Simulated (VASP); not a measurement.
Wanted: the native input for a VASP 6.6.1 run.

- Task: single point
- Functional: LDA
- Potentials or basis: VASP PAW LDA potentials, release 64 (S, W_sv, Se)
- Cutoff: 400 eV
- k mesh: 12 × 12 × 1
- Occupations: gaussian, width 0.04 eV
- Spin: no spin polarisation
- Dipole correction: yes
- Further INCAR settings: ALGO = Normal; EDIFF = 1e-06; NBANDS = 20; NELMDL = -8

The structure of WSeS lies in POSCAR:

```
WSeS
1.0
    3.1696752300      0.0000000000      0.0000000000
   -1.5848376150      2.7450192710      0.0000000000
    0.0000000000      0.0000000000     21.2000000000
S W Se
1 1 1
Direct
    0.6666666667      0.3333333333      0.3491211649
    0.3333333333      0.6666666667      0.4214633998
    0.6666666667      0.3333333333      0.5019214424
```

These files were run (other wordings do the same):

INCAR

```
SYSTEM = WSeS
PREC = Accurate ; ENCUT = 400
EDIFF = 1E-6 ; ISMEAR = 0
SIGMA = 0.04 ; LREAL = .False.
LASPH = .True. ; NELM = 120
ALGO = Normal ; ISIF = 2
LWAVE = .False. ; LCHARG = .False.
LDIPOL = .True. ; IDIPOL = 3
DIPOL = 0.5 0.5 0.424 ; NBANDS = 20
GGA_COMPAT = .False. ; NELMDL = -8
```

KPOINTS

```
Automatic mesh
0
Gamma
  12 12 1
  0 0 0
```

Potentials or basis: VASP PAW LDA potentials, release 64 (S, W_sv, Se).

Run with:

```bash
$ cat potpaw_LDA.64/S/POTCAR potpaw_LDA.64/W_sv/POTCAR potpaw_LDA.64/Se/POTCAR > POTCAR
$ mpirun -np 1 vasp_std > vasp.out
```

It gave:

```
Largest force          : 0.086 eV/Å
Band gap on the k mesh : 1.80 eV (least direct gap 1.96 eV)
```

Caveat: spin-orbit coupling is left out, which moves the levels of the heavy elements.

Wall time 80 s on 1 thread of Intel(R) Xeon(R) Processor (Emerald Rapids), with other jobs on the host, peak memory 0.24 GiB.
